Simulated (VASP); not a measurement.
# TaS2 in VASP: further runs

Runs on TaS2. Level: PBE+D3(BJ). Tasks: single point.

Everything below comes from runs of VASP 6.6.1. Logs are shortened: lines on timing, memory, paths and dates and some standing lists are left out, and cuts for length are marked.

### Step 1. The cell of the first run

The cell holds a slab with vacuum, 3 atoms: a = 3.411 Å, b = 3.411 Å, c = 32.000 Å, α = 90.00°, β = 90.00°, γ = 120.00°.

### Step 2. Single point, PBE+D3(BJ)

INCAR

```
PREC = Accurate
ENCUT = 400
EDIFF = 1E-6
ISMEAR = 0
SIGMA = 0.1
LREAL = F
LASPH = T
NELM = 120
ALGO = Normal
ISIF = 2
LWAVE = F
LCHARG = F
LDIPOL = T
IDIPOL = 3
DIPOL = 0.5 0.5 0.500
GGA = PE
IVDW = 12
NBANDS = 18
GGA_COMPAT = F
NELMDL = -8
```

KPOINTS

```
regular mesh
0
Gamma
  15 15 1
```

POSCAR

```
TaS2
1.0
    3.4110000000      0.0000000000      0.0000000000
   -1.7055000000      2.9540126523      0.0000000000
    0.0000000000      0.0000000000     32.0000000000
Ta S
1 2
Direct
    0.0000000000      0.0000000000      0.5000000000
    0.3333333333      0.6666666667      0.5494531250
    0.6666666667      0.3333333333      0.4505468750
```

Potentials or basis: VASP PAW PBE potentials, release 64 (Ta_pv, S).

Launch:

```
$ cat potpaw_PBE.64/Ta_pv/POTCAR potpaw_PBE.64/S/POTCAR > POTCAR
$ mpirun -np 1 vasp_std > vasp.out
```

OUTCAR:

```text
PREC = Accurate
   ENCUT = 400
   EDIFF = 1E-6
   ISMEAR = 0
   LREAL = F
   LASPH = T
   NELM = 120
   ISIF = 2
   GGA = PE
   IVDW = 12
   NELMDL = -8
 IVDW          = 12

 ion  position               nearest neighbor table
   1  0.000  0.000  0.500-   2 2.53   3 2.53   2 2.53   3 2.53   3 2.53   2 2.53
   2  0.333  0.667  0.549-   1 2.53   1 2.53   1 2.53
   3  0.667  0.333  0.451-   1 2.53   1 2.53   1 2.53

  LATTYP: Found a hexagonal cell.
 ALAT       =     3.4110000000
 C/A-ratio  =     9.3814130753

  Lattice vectors:

 A1 = (   3.4110000000,   0.0000000000,   0.0000000000)
 A2 = (  -1.7055000000,   2.9540126523,   0.0000000000)
 A3 = (   0.0000000000,   0.0000000000,  32.0000000000)

Analysis of symmetry for initial positions (statically):
=====================================================================
 Subroutine PRICEL returns:
 Original cell was already a primitive cell.

 Routine SETGRP: Setting up the symmetry group for a
 hexagonal supercell.

 Subroutine GETGRP returns: Found 12 space group operations
 (whereof 12 operations were pure point group operations)
 out of a pool of 24 trial point group operations.

The static configuration has the point symmetry D_3d.

Analysis of symmetry for dynamics (positions and initial velocities):
=====================================================================
 Subroutine PRICEL returns:
 Original cell was already a primitive cell.

 Routine SETGRP: Setting up the symmetry group for a
 hexagonal supercell.

 Subroutine GETGRP returns: Found 12 space group operations
 (whereof 12 operations were pure point group operations)
 out of a pool of 24 trial point group operations.

The dynamic configuration has the point symmetry D_3d.

 Subroutine INISYM returns: Found 12 space group operations
 (whereof 12 operations are pure point group operations),
 and found     1 'primitive' translations

----------------------------------------------------------------------------------------

                                     Primitive cell

  volume of cell :     322.4364

  direct lattice vectors                    reciprocal lattice vectors
     3.411000000  0.000000000  0.000000000     0.293169159  0.169261293  0.000000000
    -1.705500000  2.954012652  0.000000000     0.000000000  0.338522585  0.000000000
     0.000000000  0.000000000 32.000000000     0.000000000  0.000000000  0.031250000
[... 90 lines left out ...]
   IBRION =     -1    ionic relax: 0-MD 1-quasi-New 2-CG
   NFREE  =      0    steps in history (QN), initial steepest desc. (CG)
   ISIF   =      2    stress and relaxation
   ISYM   =      2    0-nonsym 1-usesym 2-fastsym
   POTIM  = 0.5000    time-step for ionic-motion
   TEBEG  =    0.0;   TEEND  =   0.0 temperature during run
   PSTRESS=    0.0 pullay stress
   NELECT =      23.0000    total number of electrons
   NUPDOWN=      -1.0000    fix difference up-down
   EMIN   =  10.00;   EMAX   =-10.00  energy-range for DOS
   EFERMI =   0.00;   METHOD = LEGACY
   ISMEAR =     0;   SIGMA  =   0.10  broadening in eV -4-tet -1-fermi 0-gaus
   EFERMI_NEDOS =   21; number of points for ismear=-14 and -15
   IALGO  =     38    algorithm
   IMIX   =      4    mixing-type and parameters
     AMIX     =   0.40;   BMIX     =  1.00
     AMIX_MAG =   1.60;   BMIX_MAG =  1.00
  volume/ion in A,a.u.               =     107.48       725.30
  Fermi-wavevector in a.u.,A,eV,Ry     =   0.678947  1.283024  6.271871  0.460969
  Thomas-Fermi vector in A             =   1.757001
   LORBIT       =      0    0 simple, 1 ext, 2 COOP (PROOUT), +10 PAW based schemes
   GGA     = PE    functional components
   LHFCALC =     F    Hartree Fock is set to
   AEXX    =    0.0000 exact exchange contribution
   IVDW    =    12    specifies the selected vdW correction
   LEPSILON=     F    determine dielectric tensor
   LRPA    =     F    only Hartree local field effects (RPA)
 non-spin polarized calculation
 Gauss-broadening in eV      SIGMA  =   0.10
  energy-cutoff  :      400.00
  volume of cell :      322.44
 maximum number of plane-waves:      5961
 NGX is ok and might be reduce to    24
   NGX = 11   NGY = 11   NGZ =105

 number of electron      23.0000007 magnetization

 dipolmoment           0.000000      0.000000     -0.000000 electrons x Angstroem

 Free energy of the ion-electron system (eV)
  ---------------------------------------------------
  ext. energy  EPLUGINS =         0.00000000
  ---------------------------------------------------
  free energy    TOTEN  =       -23.09075908 eV

  energy without entropy =      -23.08347685  energy(sigma->0) =      -23.08711797

 E-fermi :  -3.2301     XC(G=0):  -2.2819

 val. band max:       -3.3092635803   @ k =   0.3333   0.1333   0.0000
 cond. band min:      -3.1990775017   @ k =   0.2667   0.1333   0.0000
 fundamental gap:      0.1101860787
 Fermi energy:        -3.2301172239

 k-point     1 :       0.0000    0.0000    0.0000
  band No.  band energies     occupation
      1     -38.6858      2.00000
      2     -38.6858      2.00000
      3     -38.6694      2.00000
      4     -17.5707      2.00000
      5     -16.3027      2.00000
      6      -9.2088      2.00000
[... 481 lines left out ...]
      5     -15.7074      2.00000
      6      -9.0805      2.00000
[... 10 lines left out ...]
     17       2.8639      0.00000
     18       3.2854      0.00000

 [... further k-points ...]

------------------------ aborting loop because EDIFF is reached ----------------------------------------

 vacuum level on the upper side and lower side of the slab       (xc-potential included)        -0.007        -0.007

 Edisp (eV)   -0.81286

 E8    (eV) :    -0.3713

  FORCE on cell =-STRESS in cart. coord.  units (eV):
  Direction    XX          YY          ZZ          XY          YZ          ZX
  --------------------------------------------------------------------------------------
  -------------------------------------------------------------------------------------
  Total      -2.83624    -2.83624    -3.13820     0.00000     0.00000     0.00000
  in kB     -14.09320   -14.09320   -15.59362     0.00000     0.00000     0.00000
  external pressure =      -14.59 kB  Pullay stress =        0.00 kB

 VOLUME and BASIS-vectors are now :
 -----------------------------------------------------------------------------
  energy-cutoff  :      400.00
  volume of cell :      322.44
      direct lattice vectors                 reciprocal lattice vectors
     3.411000000  0.000000000  0.000000000     0.293169159  0.169261293  0.000000000
    -1.705500000  2.954012652  0.000000000     0.000000000  0.338522585  0.000000000
     0.000000000  0.000000000 32.000000000     0.000000000  0.000000000  0.031250000

 POSITION                                       TOTAL-FORCE (eV/Angst)
 -----------------------------------------------------------------------------------
      0.00000      0.00000     16.00000        -0.000000     -0.000000      0.000000
     -0.00000      1.96934     17.58250         0.000000     -0.000000     -0.983941
      1.70550      0.98467     14.41750         0.000000      0.000000      0.983941
 -----------------------------------------------------------------------------------
    total drift:                               -0.000000     -0.000000      0.000000

  FREE ENERGIE OF THE ION-ELECTRON SYSTEM (eV)
  ---------------------------------------------------
  free  energy   TOTEN  =       -23.9036232111 eV

  energy  without entropy=      -23.8963409820  energy(sigma->0) =      -23.89998210

 vacuum level on the upper side and lower side of the slab         1.906         1.906
```

Run time: 2.8 min. Hardware: 1 thread of Intel Xeon 8481C, shared host; peak memory 0.4 GiB.

What came out:

| Quantity | Value |
| --- | --- |
| Free energy | -23.9036 eV |
| Largest force | 0.984 eV/Å |
| Band gap on the k mesh | zero (an odd number of electrons rules out a gap without spin polarisation) |
| Dispersion energy per atom | -0.271 eV |

Forces in eV/Å, atoms in the order of the input:
```
Ta   0.000  0.000  0.000
S    0.000  0.000 -0.984
S    0.000  0.000  0.984
```

Caveat: spin-orbit coupling is left out, which moves the levels of the heavy elements; an odd number of electrons without spin polarisation forces a metal; a magnetic or distorted state may lie lower.

### Step 3. Single point, PBE+D3(BJ)

This run uses another cell than the first one.

Edit INCAR of step 2 so:

```diff
@@ -11,3 +11,3 @@
 LWAVE = F
-LCHARG = F
+LCHARG = T
 LDIPOL = T
@@ -17,2 +17,5 @@
 IVDW = 12
+LELF = T
+LVHAR = T
+LVACPOTAV = T
 NBANDS = 18
```

KPOINTS

```
Automatic mesh
0
Gamma
  15 15 1
```

POSCAR

```
TaS2
1.0
    3.2770000000      0.0000000000      0.0000000000
   -1.6385000000      2.8379652482      0.0000000000
    0.0000000000      0.0000000000     32.0000000000
Ta S
1 2
Direct
    0.0000000000      0.0000000000      0.5000000000
    0.3333333333      0.6666666667      0.5469375000
    0.6666666667      0.3333333333      0.4530625000
```

Potentials or basis: VASP PAW PBE potentials, release 64 (Ta_pv, S).

Launch:

```
$ cat potpaw_PBE.64/Ta_pv/POTCAR potpaw_PBE.64/S/POTCAR > POTCAR
$ mpirun -np 1 vasp_std > vasp.out
```

Wall time 2.4 min (1 thread of Intel Xeon 8481C, shared host); peak memory 0.39 GiB.

Results (log left out):

```yaml
Free_energy: -23.8880 eV
Largest_force: 1.220 eV/Å
Band_gap_on_the_k_mesh: zero (an odd number of electrons rules out a gap without spin polarisation)
Dispersion_energy_per_atom: -0.300 eV
```

Forces in eV/Å, atoms in the order of the input:
```
Ta   0.000  0.000  0.000
S    0.000  0.000  1.220
S    0.000  0.000 -1.220
```

Levels at points of the mesh, in eV from the Fermi level:
```tsv
k point	band 9	band 10	band 11	band 12	band 13	band 14
(0.00, 0.00, 0.00)	-2.75	-0.61	-0.61	0.14	0.14	0.39
```

Caveat: spin-orbit coupling is left out, which moves the levels of the heavy elements; an odd number of electrons without spin polarisation forces a metal; a magnetic or distorted state may lie lower.

### Step 4. Single point, PBE+D3(BJ)

This run uses another cell than the first one.

INCAR

```
ALGO = Normal
DIPOL = 0.5 0.5 0.500
EDIFF = 1E-6
ENCUT = 400
GGA = PE
GGA_COMPAT = F
IDIPOL = 3
ISIF = 2
ISMEAR = 0
IVDW = 12
LASPH = T
LCHARG = F
LDIPOL = T
LREAL = F
LWAVE = F
NBANDS = 18
NELM = 120
NELMDL = -8
PREC = Accurate
SIGMA = 0.1
```

KPOINTS

```
k-points
0
Gamma
  15 15 1
```

POSCAR

```
TaS2
1.0
    3.2100000000      0.0000000000      0.0000000000
   -1.6050000000      2.7799415462      0.0000000000
    0.0000000000      0.0000000000     32.0000000000
Ta S
1 2
Direct
    0.0000000000      0.0000000000      0.5000000000
    0.3333333333      0.6666666667      0.5507031250
    0.6666666667      0.3333333333      0.4492968750
```

Launch:

```
$ cat potpaw_PBE.64/Ta_pv/POTCAR potpaw_PBE.64/S/POTCAR > POTCAR
$ mpirun -np 1 vasp_std > vasp.out
```

It took 2.9 min on 1 thread of Intel Xeon 8481C, shared host; peak memory 0.38 GiB.

The run converged. Its results:

```yaml
Free_energy: -23.8580 eV
Largest_force: 0.373 eV/Å
Band_gap_on_the_k_mesh: zero (an odd number of electrons rules out a gap without spin polarisation)
Dispersion_energy_per_atom: -0.306 eV
```

Forces in eV/Å, atoms in the order of the input:
```
Ta   0.000  0.000  0.000
S    0.000  0.000 -0.373
S    0.000  0.000  0.373
```

Levels at points of the mesh, in eV from the Fermi level:
```tsv
k point	band 9	band 10	band 11	band 12	band 13	band 14
(0.00, 0.00, 0.00)	-2.84	-0.03	-0.03	-0.03	0.61	0.61
```

Caveat: spin-orbit coupling is left out, which moves the levels of the heavy elements; an odd number of electrons without spin polarisation forces a metal; a magnetic or distorted state may lie lower.

### Step 5. Single point, PBE+D3(BJ)

This run uses another cell than the first one.

INCAR

```
PREC = Accurate ; ENCUT = 400
EDIFF = 1E-6 ; ISMEAR = 0
SIGMA = 0.1 ; LREAL = F
LASPH = T ; NELM = 120
ALGO = Normal ; ISIF = 2
LWAVE = F ; LCHARG = F
LDIPOL = T ; IDIPOL = 3
DIPOL = 0.5 0.5 0.500 ; GGA = PE
IVDW = 12 ; NBANDS = 18
GGA_COMPAT = F ; NELMDL = -8
```

KPOINTS

```
Automatic mesh
0
Gamma
  15 15 1
```

POSCAR

```
TaS2
1.0
    3.2770000000      0.0000000000      0.0000000000
   -1.6385000000      2.8379652482      0.0000000000
    0.0000000000      0.0000000000     32.0000000000
Ta S
1 2
Direct
    0.0000000000      0.0000000000      0.5000000000
    0.3333333333      0.6666666667      0.5519531250
    0.6666666667      0.3333333333      0.4480468750
```

Launch:

```
$ cat potpaw_PBE.64/Ta_pv/POTCAR potpaw_PBE.64/S/POTCAR > POTCAR
$ mpirun -np 1 vasp_std > vasp.out
```

It took 1.7 min on 1 thread of Intel Xeon 8481C, shared host; peak memory 0.38 GiB.

The run converged. Its results:

```yaml
Free_energy: -23.8372 eV
Largest_force: 1.383 eV/Å
Band_gap_on_the_k_mesh: zero (an odd number of electrons rules out a gap without spin polarisation)
Dispersion_energy_per_atom: -0.290 eV
```

Forces in eV/Å, atoms in the order of the input:
```
Ta   0.000  0.000  0.000
S    0.000  0.000 -1.383
S    0.000  0.000  1.383
```

Levels at points of the mesh, in eV from the Fermi level:
```tsv
k point	band 8	band 9	band 10	band 11	band 12	band 13	band 14	band 15
(0.00, 0.00, 0.00)	-2.88	-2.72	-0.11	-0.11	-0.01	0.58	0.58	3.89
```

Caveat: spin-orbit coupling is left out, which moves the levels of the heavy elements; an odd number of electrons without spin polarisation forces a metal; a magnetic or distorted state may lie lower.

### Step 6. Single point, PBE+D3(BJ)

This run uses another cell than the first one.

INCAR

```
PREC = Accurate
ENCUT = 400
EDIFF = 1E-6
ISMEAR = 0
SIGMA = 0.1
LREAL = F
LASPH = T
NELM = 120
ALGO = Normal
ISIF = 2
LWAVE = F
LCHARG = F
LDIPOL = T
IDIPOL = 3
DIPOL = 0.5 0.5 0.500
GGA = PE
IVDW = 12
NBANDS = 18
GGA_COMPAT = F
NELMDL = -8
```

KPOINTS is that of step 5.

POSCAR

```
TaS2
1.0
    3.5440000000      0.0000000000      0.0000000000
   -1.7720000000      3.0691940310      0.0000000000
    0.0000000000      0.0000000000     32.0000000000
Ta S
1 2
Direct
    0.0000000000      0.0000000000      0.5000000000
    0.3333333333      0.6666666667      0.5456875000
    0.6666666667      0.3333333333      0.4543125000
```

Potentials or basis: VASP PAW PBE potentials, release 64 (Ta_pv, S).

Launch:

```
$ cat potpaw_PBE.64/Ta_pv/POTCAR potpaw_PBE.64/S/POTCAR > POTCAR
$ mpirun -np 1 vasp_std > vasp.out
```

Wall time 3.7 min (1 thread of Intel Xeon 8481C, shared host); peak memory 0.37 GiB.

Results (log left out):

```
Free energy                : -23.7653 eV
Largest force              : 0.103 eV/Å
Band gap on the k mesh     : zero (an odd number of electrons rules out a gap without spin polarisation)
Dispersion energy per atom : -0.256 eV
```

Forces on the atoms (eV/Å):
```
Ta   0.000  0.000  0.000
S    0.000  0.000 -0.103
S    0.000  0.000  0.103
```

Levels at points of the mesh, in eV from the Fermi level:
```csv
k point,band 9,band 10,band 11,band 12,band 13,band 14,band 15,band 16
"(0.00, 0.00, 0.00)",-2.29,-1.18,-1.18,-0.11,-0.11,0.71,3.84,3.84
```

Caveat: spin-orbit coupling is left out, which moves the levels of the heavy elements; an odd number of electrons without spin polarisation forces a metal; a magnetic or distorted state may lie lower.

### Step 7. The runs side by side

```csv
cell,gap on the mesh (eV),largest force (eV/Å)
"a = 3.411, b = 3.411, c = 32.000 Å, angles 90.0, 90.0, 120.0°, 3 atoms, atomic positions A",none,0.98
"a = 3.277, b = 3.277, c = 32.000 Å, angles 90.0, 90.0, 120.0°, 3 atoms, atomic positions B",none,1.22
"a = 3.210, b = 3.210, c = 32.000 Å, angles 90.0, 90.0, 120.0°, 3 atoms, atomic positions C",none,0.37
"a = 3.277, b = 3.277, c = 32.000 Å, angles 90.0, 90.0, 120.0°, 3 atoms, atomic positions D",none,1.38
"a = 3.544, b = 3.544, c = 32.000 Å, angles 90.0, 90.0, 120.0°, 3 atoms, atomic positions E",none,0.10
```

Alike in all rows: task single point; level PBE+D3(BJ); potentials or basis VASP PAW PBE potentials, release 64 (Ta_pv, S); no spin polarisation; k mesh 15 × 15 × 1; cutoff (eV) 400; smearing gaussian 0.1 eV.

Caveats: spin-orbit coupling is left out, which moves the levels of the heavy elements; an odd number of electrons without spin polarisation forces a metal; a magnetic or distorted state may lie lower.

Total energies depend on the potentials used, so only differences within one code and one set of settings carry meaning.

The gap in the log of VASP goes by the Fermi energy; the results here count the filled bands.